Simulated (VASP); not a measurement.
# Co (P6/mmm) in VASP: a series of runs

Runs on Co. Level: PBEsol. Tasks: single point.

All numbers are computed with VASP 6.6.1; they aren't measurements. Logs are shortened: lines on timing, memory, paths and dates and some standing lists are left out, and cuts for length are marked.

## (1) The cell of the first run

The structure is hexagonal, space group P6/mmm (No. 191). The conventional cell has a = 3.795 Å, b = 3.795 Å, c = 2.338 Å, α = 90.00°, β = 90.00°, γ = 120.00°. Co (site symmetry 6/mmm) has 14 Co at 2.34 to 2.48 Å within 3.1 Å. Within 2.9 Å of Co (site symmetry -6m2) lie 11 Co at 2.19 to 2.48 Å.

This isn't the form of Co at room conditions, which is hcp.

## (2) Single point, PBEsol, collinear spin, ferromagnetic start (9.72 Å³/atom)

INCAR reads:

```
ALGO = Normal
EDIFF = 1E-7
ENCUT = 520
GGA = PS
ISIF = 2
ISMEAR = -1
ISPIN = 2
LASPH = T
LCHARG = F
LMAXMIX = 4
LORBIT = 11
LREAL = F
LWAVE = F
MAGMOM = 1.657 1.698 1.698
NBANDS = 24
NELM = 150
PREC = Accurate
SIGMA = 0.05
```

KPOINTS reads:

```
k-points
0
Gamma
  11 11 15
```

POSCAR reads:

```
Co
1.0
    3.7953599363      0.0000000000      0.0000000000
   -1.8976799682      3.2868781213      0.0000000000
    0.0000000000      0.0000000000      2.3381899959
Co
3
Direct
    0.0000000000      1.0000000000      0.0000000000
    0.3333333333      0.6666666667      0.5000000000
    0.6666666667      0.3333333333      0.5000000000
```

Potentials or basis: VASP PAW PBE potentials, release 64 (Co).

The run is started by

```
cat potpaw_PBE.64/Co/POTCAR > POTCAR
mpirun -np 1 vasp_std > vasp.out
```

OUTCAR:

```text
EDIFF = 1E-7
   ENCUT = 520
   GGA = PS
   ISIF = 2
   ISMEAR = -1
   ISPIN = 2
   LASPH = T
   LORBIT = 11
   LREAL = F
   NELM = 150
   PREC = Accurate

 ion  position               nearest neighbor table
   1  0.000  0.000  0.000-   2 2.48   3 2.48   2 2.48   3 2.48   2 2.48   2 2.48   3 2.48   3 2.48
                             3 2.48   3 2.48   2 2.48   2 2.48
   2  0.333  0.667  0.500-   3 2.19   3 2.19   3 2.19   1 2.48   1 2.48   1 2.48   1 2.48   1 2.48
                             1 2.48
   3  0.667  0.333  0.500-   2 2.19   2 2.19   2 2.19   1 2.48   1 2.48   1 2.48   1 2.48   1 2.48
                             1 2.48

  LATTYP: Found a hexagonal cell.
 ALAT       =     3.7953599363
 C/A-ratio  =     0.6160654154

  Lattice vectors:

 A1 = (   3.7953599363,   0.0000000000,   0.0000000000)
 A2 = (  -1.8976799682,   3.2868781213,   0.0000000000)
 A3 = (   0.0000000000,   0.0000000000,   2.3381899959)

Analysis of symmetry for initial positions (statically):
=====================================================================
 Subroutine PRICEL returns:
 Original cell was already a primitive cell.

 Routine SETGRP: Setting up the symmetry group for a
 hexagonal supercell.

 Subroutine GETGRP returns: Found 24 space group operations
 (whereof 24 operations were pure point group operations)
 out of a pool of 24 trial point group operations.

The static configuration has the point symmetry D_6h.

Analysis of symmetry for dynamics (positions and initial velocities):
=====================================================================
 Subroutine PRICEL returns:
 Original cell was already a primitive cell.

 Routine SETGRP: Setting up the symmetry group for a
 hexagonal supercell.

 Subroutine GETGRP returns: Found 24 space group operations
 (whereof 24 operations were pure point group operations)
 out of a pool of 24 trial point group operations.

The dynamic configuration has the point symmetry D_6h.

Analysis of structural, dynamic, and magnetic symmetry:
=====================================================================
 Subroutine PRICEL returns:
 Original cell was already a primitive cell.

 Routine SETGRP: Setting up the symmetry group for a
 hexagonal supercell.

 Subroutine GETGRP returns: Found 24 space group operations
 (whereof 24 operations were pure point group operations)
 out of a pool of 24 trial point group operations.

The overall configuration has the point symmetry D_6h.

 Subroutine INISYM returns: Found 24 space group operations
 (whereof 24 operations are pure point group operations),
 and found     1 'primitive' translations

----------------------------------------------------------------------------------------

                                     Primitive cell

  volume of cell :      29.1687

  direct lattice vectors                    reciprocal lattice vectors
     3.795359936  0.000000000  0.000000000     0.263479622  0.152120030  0.000000000
    -1.897679968  3.286878121  0.000000000     0.000000000  0.304240061  0.000000000
     0.000000000  0.000000000  2.338189996     0.000000000  0.000000000  0.427681241

  length of vectors
     3.795359936  3.795359936  2.338189996     0.304240061  0.304240061  0.427681241

  position of ions in fractional coordinates (direct lattice)
     0.000000000  0.000000000  0.000000000
     0.333333333  0.666666667  0.500000000
     0.666666667  0.333333333  0.500000000

  ion indices of the primitive-cell ions
   primitive index   ion index
                 1           1
                 2           2
                 3           3

----------------------------------------------------------------------------------------

 KPOINTS: k-points

Automatic generation of k-mesh.
 Grid dimensions read from file:
 generate k-points for:   11   11   15

 Generating k-lattice:

  Cartesian coordinates                     Fractional coordinates (reciprocal lattice)
     0.023952693  0.013829094  0.000000000     0.090909091  0.000000000  0.000000000
     0.000000000  0.027658187  0.000000000     0.000000000  0.090909091  0.000000000
     0.000000000  0.000000000  0.028512083     0.000000000  0.000000000  0.066666667

  Length of vectors
     0.027658187  0.027658187  0.028512083

  Shift w.r.t. Gamma in fractional coordinates (k-lattice)
     0.000000000  0.000000000  0.000000000

 Subroutine IBZKPT returns following result:
 ===========================================

 Found    128 irreducible k-points:

 Following reciprocal coordinates:
            Coordinates               Weight
  0.000000  0.000000  0.000000      1.000000
  0.090909  0.000000  0.000000      6.000000
  0.181818  0.000000  0.000000      6.000000
  0.272727  0.000000  0.000000      6.000000
  0.363636  0.000000  0.000000      6.000000
  0.454545  0.000000  0.000000      6.000000
[... 16 lines left out ...]
  0.090909  0.090909  0.066667     12.000000
  0.181818  0.090909  0.066667     24.000000
 [... further k-points ...]
   k-points           NKPTS =    128   k-points in BZ     NKDIM =    128   number of bands    NBANDS=     24
   number of dos      NEDOS =    301   number of ions     NIONS =      3
   total plane-waves  NPLWV =  14112
   dimension x,y,z NGX =    28 NGY =   28 NGZ =   18
   dimension x,y,z NGXF=    56 NGYF=   56 NGZF=   36
   ions per type =               3
   NGX,Y,Z   is equivalent  to a cutoff of  12.26, 12.26, 12.80 a.u.
   NGXF,Y,Z  is equivalent  to a cutoff of  24.53, 24.53, 25.60 a.u.
 SYSTEM =  unknown system
   PREC   = accura    normal or accurate (medium, high low for compatibility)
   ISTART =      0    job   : 0-new  1-cont  2-samecut
   ICHARG =      2    charge: 1-file 2-atom 10-const
   ISPIN  =      2    spin polarized calculation?
   LNONCOLLINEAR =      F non collinear calculations
   LSORBIT =      F    spin-orbit coupling
   LASPH  =      T    aspherical Exc in radial PAW
   ENCUT  =  520.0 eV  38.22 Ry    6.18 a.u.   7.06  7.06  4.35*2*pi/ulx,y,z
   NELM   =    150;   NELMIN=  2; NELMDL= -5     # of ELM steps
   EDIFF  = 0.1E-06   stopping-criterion for ELM
   LREAL  =      F    real-space projection
   EDIFFG = 0.1E-05   stopping-criterion for IOM
   NSW    =      0    number of steps for IOM
   IBRION =     -1    ionic relax: 0-MD 1-quasi-New 2-CG
   NFREE  =      0    steps in history (QN), initial steepest desc. (CG)
   ISIF   =      2    stress and relaxation
   ISYM   =      2    0-nonsym 1-usesym 2-fastsym
   POTIM  = 0.5000    time-step for ionic-motion
   TEBEG  =    0.0;   TEEND  =   0.0 temperature during run
   PSTRESS=    0.0 pullay stress
   NELECT =      27.0000    total number of electrons
   NUPDOWN=      -1.0000    fix difference up-down
   EMIN   =  10.00;   EMAX   =-10.00  energy-range for DOS
   EFERMI =   0.00;   METHOD = LEGACY
   ISMEAR =    -1;   SIGMA  =   0.05  broadening in eV -4-tet -1-fermi 0-gaus
   EFERMI_NEDOS =   21; number of points for ismear=-14 and -15
   IALGO  =     38    algorithm
   IMIX   =      4    mixing-type and parameters
     AMIX     =   0.40;   BMIX     =  1.00
     AMIX_MAG =   1.60;   BMIX_MAG =  1.00
  volume/ion in A,a.u.               =       9.72        65.61
  Fermi-wavevector in a.u.,A,eV,Ry     =   1.595477  3.015015 34.634281  2.545548
  Thomas-Fermi vector in A             =   2.693390
   LORBIT       =     11    0 simple, 1 ext, 2 COOP (PROOUT), +10 PAW based schemes
   GGA     = PS    functional components
   LHFCALC =     F    Hartree Fock is set to
   AEXX    =    0.0000 exact exchange contribution
   IVDW    =     0    specifies the selected vdW correction
   LEPSILON=     F    determine dielectric tensor
   LRPA    =     F    only Hartree local field effects (RPA)
 spin polarized calculation
  energy-cutoff  :      520.00
  volume of cell :       29.17
 maximum number of plane-waves:       800
   NGX = 15   NGY = 15   NGZ =  9

 number of electron      27.0000005 magnetization       4.6250722

 Free energy of the ion-electron system (eV)
  ---------------------------------------------------
  ext. energy  EPLUGINS =         0.00000000
  ---------------------------------------------------
  free energy    TOTEN  =       -22.78960850 eV

  energy without entropy =      -22.77004379  energy(sigma->0) =      -22.77982614

 E-fermi :  11.8491     XC(G=0): -14.2311

 val. band max:       11.8486260674   @ k =   0.3636   0.1818   0.1333
 cond. band min:      11.8582557582   @ k =   0.4545   0.0000   0.0000
 fundamental gap:      0.0096296909
 Fermi energy:        11.8491203589

 spin component 1

 k-point     1 :       0.0000    0.0000    0.0000
  band No.  band energies     occupation
      1       2.0824      1.00000
      2       6.5344      1.00000
      3       8.0201      1.00000
      4       8.0201      1.00000
      5       8.0661      1.00000
      6       8.0661      1.00000
[... 16 lines left out ...]
     23      29.0841      0.00000
     24      36.6401      0.00000
[... 598 lines left out ...]
      2       6.6126      1.00000
      3       7.0839      1.00000
      4       7.3396      1.00000
      5       8.0421      1.00000
      6       8.5034      1.00000
[... 16 lines left out ...]
     23      29.1539      0.00000
     24      34.3512      0.00000

 [... further k-points ...]

 spin component 2

 k-point     1 :       0.0000    0.0000    0.0000
  band No.  band energies     occupation
      1       2.1906      1.00000
      2       7.6234      1.00000
      3       9.0999      1.00000
      4       9.0999      1.00000
      5       9.1201      1.00000
      6       9.1201      1.00000
[... 16 lines left out ...]
     23      29.3295      0.00000
     24      37.0984      0.00000
[... 598 lines left out ...]
      2       7.5671      1.00000
      3       8.0489      1.00000
      4       8.4971      1.00000
      5       9.1303      1.00000
      6       9.6599      1.00000
[... 16 lines left out ...]
     23      29.5011      0.00000
     24      34.4832      0.00000

 [... further k-points ...]

------------------------ aborting loop because EDIFF is reached ----------------------------------------

  FORCE on cell =-STRESS in cart. coord.  units (eV):
  Direction    XX          YY          ZZ          XY          YZ          ZX
  --------------------------------------------------------------------------------------
  -------------------------------------------------------------------------------------
  Total        4.1262513      4.1262513      3.7897424     -0.0000000     -0.0000000      0.0000000
  in kB      226.6469539    226.6469539    208.1631783     -0.0000000     -0.0000000      0.0000000
  external PRESSURE =     220.4856954 kB  Pullay stress =       0.0000000 kB

 VOLUME and BASIS-vectors are now :
 -----------------------------------------------------------------------------
  energy-cutoff  :      520.00
  volume of cell :       29.17
      direct lattice vectors                 reciprocal lattice vectors
     3.795359936  0.000000000  0.000000000     0.263479622  0.152120030  0.000000000
    -1.897679968  3.286878121  0.000000000     0.000000000  0.304240061  0.000000000
     0.000000000  0.000000000  2.338189996     0.000000000  0.000000000  0.427681241

 POSITION                                       TOTAL-FORCE (eV/Angst)
 -----------------------------------------------------------------------------------
      0.00000      0.00000      0.00000        -0.000000      0.000000      0.000000
     -0.00000      2.19125      1.16909         0.000000     -0.000000      0.000000
      1.89768      1.09563      1.16909        -0.000000      0.000000     -0.000000
 -----------------------------------------------------------------------------------
    total drift:                                0.000000      0.000000     -0.000000

  FREE ENERGIE OF THE ION-ELECTRON SYSTEM (eV)
  ---------------------------------------------------
  free  energy   TOTEN  =       -22.7896084983 eV

  energy  without entropy=      -22.7700437867  energy(sigma->0) =      -22.77982614

 total charge

# of ion       s       p       d       tot
------------------------------------------
    1        0.518   0.610   7.330   8.459
    2        0.555   0.641   7.372   8.568
    3        0.555   0.641   7.372   8.568
--------------------------------------------------
tot          1.628   1.893  22.073  25.594

 magnetization (x)

# of ion       s       p       d       tot
------------------------------------------
    1       -0.008  -0.050   1.579   1.521
    2       -0.011  -0.041   1.593   1.541
    3       -0.011  -0.041   1.593   1.541
--------------------------------------------------
tot         -0.029  -0.133   4.765   4.603
```

Run time: 2.2 min. Hardware: 1 thread of AMD EPYC 9R14 (Zen 4), shared host; peak memory 0.2 GiB.

Results:

* Free energy: -22.7896 eV
* Pressure: 22.0 GPa
* Net moment: 4.63 μB per cell
* Site moments: Co +1.52, +1.54 (each value once) μB
* Valence electrons inside the program's atomic spheres: Co 8.46, 8.57 (each value once)

Stress tensor (GPa, compression positive):
```
22.66  0.00  0.00
 0.00 22.66  0.00
 0.00  0.00 20.82
```

Levels at points of the mesh, in eV from the Fermi level:
Spin up:
```tsv
k point	band 12	band 13	band 14	band 15	band 16	band 17	band 18	band 19	band 20	band 21
(0.00, 0.00, 0.00)	-2.13	-1.94	-1.94	-0.49	-0.49	7.09	7.09	7.10	7.10	10.19
```
Spin down:
| k point | band 9 | band 10 | band 11 | band 12 | band 13 | band 14 |
| --- | --- | --- | --- | --- | --- | --- |
| (0.00, 0.00, 0.00) | -0.95 | -0.95 | -0.31 | -0.31 | -0.26 | -0.26 |

Caveat: the cell stands under pressure; the PAW data sets were made with another functional, which shifts forces and pressure a little.

## (3) Single point, PBEsol, collinear spin, ferromagnetic start (10.15 Å³/atom)

This run uses another cell than the first one, of 10.15 Å³/atom.

INCAR reads:

```
PREC = Accurate ; ENCUT = 520
EDIFF = 1E-6 ; ISMEAR = -1
SIGMA = 0.05 ; LREAL = F
LASPH = T ; NELM = 150
ALGO = Normal ; ISIF = 2
LWAVE = F ; LCHARG = F
ISPIN = 2 ; MAGMOM = 1.657 1.698 1.698
LORBIT = 11 ; LMAXMIX = 4
GGA = PS ; NBANDS = 24
```

KPOINTS reads:

```
Automatic mesh
0
Gamma
  11 11 15
```

POSCAR reads:

```
Co
1.0
    3.8495866902      0.0000000000      0.0000000000
   -1.9247933451      3.3338398678      0.0000000000
    0.0000000000      0.0000000000      2.3715972236
Co
3
Direct
    0.0000000000      1.0000000000      0.0000000000
    0.3333333333      0.6666666667      0.5000000000
    0.6666666667      0.3333333333      0.5000000000
```

Potentials or basis: VASP PAW PBE potentials, release 64 (Co).

The run is started by

```
cat potpaw_PBE.64/Co/POTCAR > POTCAR
mpirun -np 1 vasp_std > vasp.out
```

Run time: 2.3 min. Hardware: 1 thread of AMD EPYC 9R14 (Zen 4), shared host; peak memory 0.21 GiB.

The run converged. Its results:

| Item | Value |
| --- | --- |
| Free energy | -22.9120 eV |
| Pressure | 9.2 GPa |
| Net moment | 4.77 μB per cell |
| Site moments | Co +1.56, +1.61 (each value once) μB |
| Valence electrons inside the program's atomic spheres | Co 8.36, 8.47 (each value once) |

Stress tensor (GPa, compression positive):
```
9.44 0.00 0.00
0.00 9.44 0.00
0.00 0.00 8.84
```

Levels at points of the mesh, in eV from the Fermi level:
Spin up:
```csv
k point,band 13,band 14,band 15,band 16,band 17,band 18,band 19,band 20
"(0.00, 0.00, 0.00)",-1.91,-1.91,-0.57,-0.57,6.81,6.81,6.82,6.82
```
Spin down:
| k point | band 7 | band 8 | band 9 | band 10 | band 11 | band 12 | band 13 | band 14 | band 15 | band 16 |
| --- | --- | --- | --- | --- | --- | --- | --- | --- | --- | --- |
| (0.00, 0.00, 0.00) | -2.12 | -1.44 | -0.85 | -0.85 | -0.23 | -0.23 | -0.19 | -0.19 | 1.39 | 1.39 |

Caveat: the cell stands under pressure; the PAW data sets were made with another functional, which shifts forces and pressure a little.
